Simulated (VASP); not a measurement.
System: ZrFe5Co14.

```
CELL_PARAMETERS angstrom
6.04499 -0.05876 -0.22165
-0.05876 6.48541 -0.02456
-0.22165 -0.02456 6.07087
ATOMIC_POSITIONS crystal
Co 0.77592 0.04580 0.20776
Co 0.89801 0.53644 0.73719
Co 0.81088 0.83008 0.50941
Co 0.39831 0.30775 0.23477
Co 0.72918 0.50532 0.32548
Co 0.59768 0.43348 0.95101
Co 0.25737 0.87523 0.60681
Co 0.53164 0.77683 0.21548
Co 0.59100 0.81236 0.81830
Co 0.91545 0.69603 0.09617
Co 0.69616 0.22421 0.74359
Co 0.96321 0.95897 0.85689
Co 0.50981 0.10245 0.49064
Co 0.44093 0.50964 0.59440
Fe 0.15784 0.91727 0.21763
Fe 0.36019 0.18745 0.88776
Fe 0.25593 0.65379 0.92879
Fe 0.03229 0.31183 0.07772
Fe 0.19619 0.58349 0.34668
Zr 0.06689 0.24643 0.52505
```

Base run:

* Program: VASP 6.6.1
* Functional: PBE
* Potentials or basis: VASP PAW PBE potentials, release 64 (Co, Fe, Zr_sv)
* Cutoff: 400 eV
* k mesh: 1 × 1 × 1, shifted
* Occupations: fermi-dirac, width 0.162 eV
* Spin: no spin polarisation

Its results: pressure -2.7 GPa; largest force 5.358 eV/Å.

Q: The run is repeated on the same cell with these changes: cutoff from 400 eV to 520 eV; further incar settings from LREAL = Auto; ALGO = Normal; EDIFF = 1e-06; NBANDS = 105; ISYM = -1 to LREAL = Auto; ALGO = Normal; EDIFF = 1e-07; NBANDS = 105; ISYM = 0. What comes out?

A: Pressure -2.2 GPa; largest force 5.357 eV/Å.

Caveats: some runs use coarse meshes; the atoms stand as in a frame of molecular dynamics; the run has no spin polarisation.

Time and hardware: of two timed runs behind this (PBE single point; inputs of 20 atoms), the shorter took 89 s of wall time and the longer 2.8 min, on one MPI rank of AMD EPYC 7R43 (Zen 3) or Intel Xeon 6975P-C (Granite Rapids). Launch command: `mpirun -np 1 vasp_std > vasp.out`. The hosts were shared with other jobs, which can slow a run.
